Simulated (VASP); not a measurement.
Wanted: the native input for a VASP 6.6.1 run.

| Item | Value |
| --- | --- |
| Task | single point |
| Functional | PBEsol |
| Potentials or basis | VASP PAW PBE potentials, release 64 (Cr_pv, Te) |
| Cutoff | 520 eV |
| k mesh | 6 × 6 × 1 |
| Occupations | gaussian, width 0.01 eV |
| Spin | no spin polarisation |
| Dipole correction | yes |
| Further INCAR settings | ALGO = Normal; EDIFF = 1e-06; NBANDS = 19 |

The structure of CrTe2 lies in POSCAR:

```
CrTe2
1.0
    3.4864314210      0.0000000000      0.0000000000
   -1.7432157105      3.0193381791      0.0000000000
    0.0000000000      0.0000000000     31.0453894408
Cr Te
1 2
Direct
    0.3333333333      0.6666666667      0.2898981189
    0.6666666667      0.3333333333      0.3441764709
    0.6666666667      0.3333333333      0.2356197669
```

One way to write it, as run:

INCAR

```
SYSTEM = CrTe2
PREC = Accurate
ENCUT = 520
EDIFF = 1E-6
ISMEAR = 0
SIGMA = 0.01
LREAL = .False.
LASPH = .True.
NELM = 100
ALGO = Normal
ISIF = 2
LWAVE = .False.
LCHARG = .False.
LDIPOL = .True.
IDIPOL = 3
DIPOL = 0.5 0.5 0.290
GGA = PS
NBANDS = 19
```

KPOINTS

```
regular mesh
0
Gamma
  6 6 1
  0 0 0
```

Potentials or basis: VASP PAW PBE potentials, release 64 (Cr_pv, Te).

Command:

```console
$ cat potpaw_PBE.64/Cr_pv/POTCAR potpaw_PBE.64/Te/POTCAR > POTCAR
$ mpirun -np 1 vasp_std > vasp.out
```

It gave:

The largest force is 0.096 eV/Å and the band gap on the k mesh is 0.51 eV.

Caveat: the PAW data sets were made with another functional, which shifts forces and pressure a little; spin-orbit coupling is left out, which moves the levels of the heavy elements.

It took 2.7 min on 1 thread of Intel Xeon 8259CL (shared host), peak memory 0.46 GiB.
